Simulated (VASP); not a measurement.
Here is a VASP 6.6.1 calculation.

The input INCAR:

```
PREC = Accurate ; ENCUT = 500
EDIFF = 1E-6 ; ISMEAR = 0
SIGMA = 0.1 ; LREAL = F
LASPH = T ; NELM = 120
ALGO = Normal ; ISIF = 2
LWAVE = F ; LCHARG = T
GGA = PE ; LELF = T
LVHAR = T ; NBANDS = 11
GGA_COMPAT = F
```

Contents of KPOINTS:

```
Automatic mesh
0
Gamma
  10 10 10
```

File POSCAR:

```
Pt
1.0
   -1.5818722326      1.5818722326      1.5818722326
    1.5818722326     -1.5818722326      1.5818722326
    1.5818722326      1.5818722326     -1.5818722326
Pt
1
Direct
    0.0000000000      0.0000000000      0.0000000000
```

Potentials or basis: VASP PAW PBE potentials, release 64 (Pt).

Run with:

```console
$ cat potpaw_PBE.64/Pt/POTCAR > POTCAR
$ mpirun -np 1 vasp_std > vasp.out
```

Q: Predict the pressure.

A: -0.4 GPa.

Q: Predict the band gap on the k mesh.

A: Zero (bands 5 and 6 overlap by 2.11 eV).

Caveat: spin-orbit coupling is left out, which moves the levels of the heavy elements.

Cost: the PBE single point behind this took 4.7 s (wall time) on one MPI rank of Intel Xeon 8481C. The host was shared with other jobs.
